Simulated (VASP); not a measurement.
A run of VASP 6.6.1 is set up as follows.

File INCAR:

```
SYSTEM = Al3GaSb4
PREC     = Accurate       ! precision mode
ENCUT    = 500            ! plane-wave cutoff, eV
EDIFF    = 1E-6           ! SCF threshold, eV
ISMEAR   = -1             ! smearing method
SIGMA    = 0.05           ! smearing width, eV
LREAL    = .False.        ! projectors in reciprocal space
LASPH    = .True.         ! aspherical terms in the spheres
NELM     = 120            ! most SCF steps
ALGO     = Normal         ! electronic algorithm
ISIF     = 2              ! what is computed and relaxed
LWAVE    = .False.        ! write WAVECAR
LCHARG   = .False.        ! write CHGCAR
GGA      = PS             ! functional
NBANDS   = 56             ! bands
ISYM     = 0            
GGA_COMPAT= .False.
```

Contents of KPOINTS:

```
Automatic mesh
0
Gamma
  1 1 1
  0.25 0.25 0.25
```

Contents of POSCAR:

```
Al3GaSb4
1.0
    0.0000000000      6.1462840000      6.1462840000
    6.1462840000      0.0000000000      6.1462840000
    6.1462840000      6.1462840000      0.0000000000
Al Sb Ga
6 8 2
Direct
    0.0015560000      0.0028920000      0.9947550000
    0.4962170000      0.5009360000      0.5027470000
    0.4971680000      0.5028140000      0.9980590000
    0.0038920000      0.4961170000      0.0027540000
    0.5026820000      0.0009070000      0.5000840000
    0.4958590000      0.0003800000      0.0053550000
    0.1233620000      0.1255720000      0.1255290000
    0.6237400000      0.6298640000      0.6214510000
    0.1209070000      0.1247130000      0.6275700000
    0.6291780000      0.6201130000      0.1257750000
    0.1245430000      0.6278810000      0.1254970000
    0.6269250000      0.1199440000      0.6267820000
    0.6263340000      0.1251220000      0.1223840000
    0.1255900000      0.6207630000      0.6256380000
    0.9921930000      0.9990820000      0.5035610000
    0.0015040000      0.4952200000      0.5034870000
```

Potentials or basis: VASP PAW PBE potentials, release 64 (Al, Sb, Ga_d).

The run is started by

```bash
$ cat potpaw_PBE.64/Al/POTCAR potpaw_PBE.64/Sb/POTCAR potpaw_PBE.64/Ga_d/POTCAR > POTCAR
$ mpirun -np 1 vasp_std > vasp.out
```

What does it give for the band gap on the k mesh?

1.06 eV.

Predict the pressure.

2.7 GPa.

Predict the largest force.

0.553 eV/Å.

Stress tensor (GPa, compression positive):
```
 2.75 -0.09 -0.01
-0.09  2.72  0.22
-0.01  0.22  2.75
```

Caveat: the PAW data sets were made with another functional, which shifts forces and pressure a little; spin-orbit coupling is left out, which moves the levels of the heavy elements; a shifted mesh leaves out Γ, where band edges can lie. A k mesh can miss the band edges.

The PBEsol single point behind this (16 atoms in its input) took 2.3 min of wall time on one MPI rank of Intel Xeon 8481C. The host was shared, so the time is rough.
